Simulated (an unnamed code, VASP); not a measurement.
## Nb3RuC in VASP and in the unnamed code

```
Nb Ru C
1.0
     3.95695    0.00000    0.00000
     0.00000    3.95695    0.00000
     0.00000    0.00000    3.95695
Nb Ru C
3 1 1
Direct
  0.50000 0.00000 0.50000
  0.50000 0.50000 0.00000
  0.00000 0.50000 0.50000
  0.50000 0.50000 0.50000
  0.00000 0.00000 0.00000
```

Change from the starting cell: species swapped into the KMgH3 type (Pm-3m, No. 221).

Alike in both runs: task relaxation of cell and atoms; functional PBE; k mesh 4 × 4 × 4; occupations gaussian, width 0.1 eV; no spin polarisation.

|  | VASP | unnamed code |
| --- | --- | --- |
| version | VASP 6.6.1 | unnamed code |
| potentials or method | VASP PAW PBE potentials, release 64 (Nb_sv, Ru_pv, C), cutoff 600 eV | scalar-relativistic, plane waves, PAW |
| valence electrons in the cell | 57 | 59 |

```csv
,VASP,unnamed code,unnamed code less VASP
"gap on the k mesh at the Fermi level, each at its own relaxed structure (eV)",none,none,-
relaxed volume (Å³/atom),21.33,21.36,+0.034
relaxed cell length with the largest relative difference (Å),4.742,4.745,+0.0025
```

A gap of «none» marks a metal or a gap that the smearing closes. VASP's potentials hold 57 valence electrons a cell and the unnamed code's 59, so a difference there can come from the potentials and not from the codes.

The k mesh is coarse, so the values compare programs but aren't converged. Noted on VASP's run: the volume moved by over 15 %.

Run times:

- unnamed code: 17 s of wall time on 1 thread of an Arm Neoverse V2, started by `dft run input.yaml --threads 1 --pin off --max-ram 2048MiB --backend cpu --events-out ev --progress --plain --runs-dir out`.

Each time is that of a single run on a shared host, so it is rough. The unnamed code's time covers its whole relaxation, of 10 steps. The unnamed code was a development build. These times show the scale of the cost.
